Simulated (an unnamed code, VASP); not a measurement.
## Two plane-wave programs on SiC

```xyz
8
Lattice="4.4700 -0.1628 0.0067 0.1628 -4.1641 -0.1587 -0.0067 -0.1587 -4.2384" Properties=species:S:1:pos:R:3 pbc="T T T"
Si   -0.0031   -2.1080   -2.3089
Si    2.1797   -0.1581   -2.1034
Si    2.4134   -1.9887   -0.1454
Si    0.1109   -0.0550    0.0106
C     3.4634   -3.3747   -3.3111
C     1.1656   -1.2287   -3.1123
C     1.2011   -3.2853   -1.1299
C     3.3474   -1.2585   -1.0711
```

Change from the starting cell: all atoms moved at random (sigma 0.06 Å a component), cell strained at random (sigma 0.03).

Alike in both runs: task single point; functional PBE; k mesh 6 × 6 × 6; occupations gaussian, width 0.05 eV; no spin polarisation.

|  | VASP | unnamed code |
| --- | --- | --- |
| version | VASP 6.6.1 | unnamed code |
| potentials or method | VASP PAW PBE potentials, release 64 (Si, C) | scalar-relativistic, plane waves, PAW |
| plane-wave cutoff (eV) | 520 | 420 |
| valence electrons in the cell | 32 | 32 |

|  | VASP | unnamed code | unnamed code less VASP |
| --- | --- | --- | --- |
| gap on the k mesh at the Fermi level (eV) | 0.16 | 0.17 | +0.006 |
| least direct gap on the mesh (eV) | 0.16 | 0.17 | +0.006 |
| pressure (GPa) | 30.7 | 30.9 | +0.18 |
| traceless stress, the component that is largest in VASP (GPa) | 38.69 | 38.68 | -0.011 |
| rms of the force components (eV/Å) | 4.811 | 4.830 | +0.0191 |

Atom by atom the forces differ by 0.022 eV/Å (rms over components). Both programs put the cell under a high pressure, so it lies far from rest at this level. The functional is the same, so the differences come from potentials, cutoffs and numerics.

How long it took:

- unnamed code: 17 s of wall time on 1 thread of an Intel Xeon at 2.7 GHz, started by `dft run input.yaml --threads 1 --pin off --max-ram 2560MiB --backend cpu --events-out ev --progress --plain --runs-dir out`.

Each time is that of a single run on a host shared with other jobs, which can slow it. A run may also have computed things that aren't shown. The unnamed code was a development build. These times show the scale of the cost.
